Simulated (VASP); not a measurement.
# Li in VASP: notebook, part 2 of 2

VASP 6.6.1.

**3. Relaxation of the atoms, PBE**

INCAR

```
SYSTEM = Li
PREC = Accurate
ENCUT = 520
EDIFF = 1E-6
ISMEAR = -1
SIGMA = 0.05
LREAL = .FALSE.
LASPH = .TRUE.
NELM = 60
ALGO = Normal
ISIF = 2
LWAVE = .FALSE.
LCHARG = .FALSE.
LDIPOL = .TRUE.
IDIPOL = 3
DIPOL = 0.5 0.5 0.500
GGA = PE
IBRION = 2
NSW = 32
EDIFFG = -0.01
```

KPOINTS

```
regular mesh
0
G
  15 15 1
  0 0 0
```

POSCAR

```
Li
1.0
    3.0545772082      0.0000000000      0.0000000000
   -1.5272886041      2.6453414601      0.0000000000
    0.0000000000      0.0000000000     22.5014000000
Li
2
Direct
    0.8333333333      0.1666666667      0.4479091156
    0.1666666667      0.8333333333      0.5520908844
```

Potentials or basis: VASP PAW PBE potentials, release 64 (Li_sv).

Started as:

```bash
cat potpaw_PBE.64/Li_sv/POTCAR > POTCAR
mpirun -np 1 vasp_std > vasp.out
```

OUTCAR:

```text
SYSTEM = Li
   PREC = Accurate
   ENCUT = 520
   EDIFF = 1E-6
   ISMEAR = -1
   LREAL = .FALSE.
   LASPH = .TRUE.
   NELM = 60
   ISIF = 2
   GGA = PE
   IBRION = 2
   NSW = 32
   EDIFFG = -0.01

 ion  position               nearest neighbor table
   1  0.833  0.167  0.448-
   2  0.167  0.833  0.552-

  LATTYP: Found a hexagonal cell.
 ALAT       =     3.0545772082
 C/A-ratio  =     7.3664531836

  Lattice vectors:

 A1 = (   3.0545772082,   0.0000000000,   0.0000000000)
 A2 = (  -1.5272886041,   2.6453414601,   0.0000000000)
 A3 = (   0.0000000000,   0.0000000000,  22.5014000000)

Analysis of symmetry for initial positions (statically):
=====================================================================
 Subroutine PRICEL returns:
 Original cell was already a primitive cell.

 Routine SETGRP: Setting up the symmetry group for a
 hexagonal supercell.

 Subroutine GETGRP returns: Found 12 space group operations
 (whereof  4 operations were pure point group operations)
 out of a pool of 24 trial point group operations.

The static configuration has the point symmetry C_2h.
 The point group associated with its full space group is D_3d.

Analysis of symmetry for dynamics (positions and initial velocities):
=====================================================================
 Subroutine PRICEL returns:
 Original cell was already a primitive cell.

 Routine SETGRP: Setting up the symmetry group for a
 hexagonal supercell.

 Subroutine GETGRP returns: Found 12 space group operations
 (whereof  4 operations were pure point group operations)
 out of a pool of 24 trial point group operations.

The dynamic configuration has the point symmetry C_2h.
 The point group associated with its full space group is D_3d.

 Subroutine INISYM returns: Found 12 space group operations
 (whereof  4 operations are pure point group operations),
 and found     1 'primitive' translations

[... 121 lines left out ...]
   AEXX    =    0.0000 exact exchange contribution
   IVDW    =     0    specifies the selected vdW correction
   LEPSILON=     F    determine dielectric tensor
   LRPA    =     F    only Hartree local field effects (RPA)
 conjugate gradient relaxation of ions
 non-spin polarized calculation
  energy-cutoff  :      520.00
  volume of cell :      181.82
 maximum number of plane-waves:      4931
 NGX is ok and might be reduce to    24
   NGX = 11   NGY = 11   NGZ = 83

 number of electron       6.0000001 magnetization

 dipolmoment           0.000000      0.000000      0.000000 electrons x Angstroem

 Free energy of the ion-electron system (eV)
  ---------------------------------------------------
  ext. energy  EPLUGINS =         0.00000000
  ---------------------------------------------------
  free energy    TOTEN  =        -3.31076209 eV

  energy without entropy =       -3.30479046  energy(sigma->0) =       -3.30777628

 E-fermi :  -2.3704     XC(G=0):  -2.2998

 val. band max:       -2.3714693411   @ k =   0.4667   0.0000   0.0000
 cond. band min:      -2.1983584260   @ k =   0.2667   0.2667   0.0000
 fundamental gap:      0.1731109151
 Fermi energy:        -2.3704471466

 k-point     1 :       0.0000    0.0000    0.0000
  band No.  band energies     occupation
      1     -49.2944      2.00000
      2     -49.2801      2.00000
      3      -5.5307      2.00000
      4      -3.5420      2.00000
      5      -2.1035      0.00955
      6       0.5685      0.00000
      7       0.8003      0.00000
[... 221 lines left out ...]
 k-point    24 :       0.4000    0.2000    0.0000
  band No.  band energies     occupation
      1     -49.2756      2.00000
      2     -49.2727      2.00000
      3      -1.5956      0.00000
      4      -0.8585      0.00000
      5       1.3569      0.00000
      6       1.6053      0.00000
      7       3.4566      0.00000

 [... further k-points ...]

------------------------ aborting loop because EDIFF is reached ----------------------------------------

 vacuum level on the upper side and lower side of the slab       (xc-potential included)        -0.109        -0.109

  FORCE on cell =-STRESS in cart. coord.  units (eV):
  Direction    XX          YY          ZZ          XY          YZ          ZX
  --------------------------------------------------------------------------------------
  -------------------------------------------------------------------------------------
  Total        0.1464307      0.1464307     -0.0339199      0.0000000     -0.0000000      0.0000000
  in kB        1.2903282      1.2903282     -0.2988982      0.0000000     -0.0000000      0.0000000
  external PRESSURE =       0.7605861 kB  Pullay stress =       0.0000000 kB

 VOLUME and BASIS-vectors are now :
 -----------------------------------------------------------------------------
  energy-cutoff  :      520.00
  volume of cell :      181.82
      direct lattice vectors                 reciprocal lattice vectors
     3.054577208  0.000000000  0.000000000     0.327377549  0.189011516  0.000000000
    -1.527288604  2.645341460  0.000000000     0.000000000  0.378023032  0.000000000
     0.000000000  0.000000000 22.501400000     0.000000000  0.000000000  0.044441679

 POSITION                                       TOTAL-FORCE (eV/Angst)
 -----------------------------------------------------------------------------------
      2.29093      0.44089     10.07858         0.000000      0.000000      0.000278
     -0.76364      2.20445     12.42282        -0.000000     -0.000000     -0.000278
 -----------------------------------------------------------------------------------
    total drift:                               -0.000000      0.000000     -0.000000

  FREE ENERGIE OF THE ION-ELECTRON SYSTEM (eV)
  ---------------------------------------------------
  free  energy   TOTEN  =        -3.3107620885 eV

  energy  without entropy=       -3.3047904640  energy(sigma->0) =       -3.30777628

 reached required accuracy - stopping structural energy minimisation

 vacuum level on the upper side and lower side of the slab         0.811         0.811
```

OSZICAR:

```text
N       E                     dE             d eps       ncg     rms          rms(c)
DAV:   1     0.107157337195E+02    0.10716E+02   -0.35198E+03   378   0.610E+02
DAV:   2     0.793778191538E+00   -0.99220E+01   -0.91196E+01   560   0.669E+01
DAV:   3    -0.314957587413E+01   -0.39434E+01   -0.39033E+01   651   0.497E+01
DAV:   4    -0.374596349208E+01   -0.59639E+00   -0.59569E+00   518   0.194E+01
DAV:   5    -0.377272538788E+01   -0.26762E-01   -0.26759E-01   588   0.425E+00    0.137E+00
DAV:   6    -0.343351728258E+01    0.33921E+00   -0.34978E-01   511   0.223E+00    0.618E-01
DAV:   7    -0.332051453143E+01    0.11300E+00   -0.30672E-01   609   0.177E+00    0.271E-01
DAV:   8    -0.331201716306E+01    0.84974E-02   -0.48929E-03   602   0.443E-01    0.981E-02
DAV:   9    -0.330588941219E+01    0.61278E-02   -0.82689E-03   616   0.235E-01    0.847E-02
DAV:  10    -0.330794480488E+01   -0.20554E-02   -0.66231E-03   553   0.238E-01    0.487E-02
DAV:  11    -0.331080842192E+01   -0.28636E-02   -0.10937E-02   483   0.305E-01    0.546E-02
DAV:  12    -0.331017929884E+01    0.62912E-03   -0.42716E-03   427   0.166E-01    0.111E-02
DAV:  13    -0.331058975073E+01   -0.41045E-03   -0.24390E-04   581   0.654E-02    0.954E-03
DAV:  14    -0.331072386232E+01   -0.13411E-03   -0.35029E-05   483   0.263E-02    0.340E-03
DAV:  15    -0.331073084173E+01   -0.69794E-05   -0.77074E-06   609   0.968E-03    0.108E-03
DAV:  16    -0.331076004978E+01   -0.29208E-04   -0.20758E-06   448   0.477E-03    0.297E-04
DAV:  17    -0.331076143103E+01   -0.13812E-05   -0.11845E-07   476   0.136E-03    0.147E-04
DAV:  18    -0.331076208851E+01   -0.65748E-06   -0.54880E-08   455   0.721E-04
   1 F= -.33107621E+01 E0= -.33077763E+01  d E =-.331076E+01
```

Wall time 38 s (1 thread of Intel Xeon Platinum 8259CL at 2.50GHz (Skylake/Cascade Lake), shared host); peak memory 0.29 GiB.

What came out:

```
Free energy            : -3.3108 eV
Band gap on the k mesh : zero (bands 3 and 4 overlap by 2.84 eV)
```

Final structure:
```
Li
1.0
     3.05458    0.00000    0.00000
    -1.52729    2.64534    0.00000
     0.00000    0.00000   22.50140
Li
2
Cartesian
  2.2909 0.4409 10.0786
  -0.7636 2.2045 12.4228
```

Levels at points of the mesh, in eV from the Fermi level:
| k point | band 1 | band 2 | band 3 | band 4 | band 5 | band 6 | band 7 |
| --- | --- | --- | --- | --- | --- | --- | --- |
| (0.00, 0.00, 0.00) | -46.92 | -46.91 | -3.16 | -1.17 | 0.27 | 2.94 | 3.17 |

Caveat: the cutoff is under 1.25 times the usual one of these potentials, so pressure, stress and relaxed cells hold a basis-set (Pulay) error; the relaxation stopped at its first step, so nothing moved.
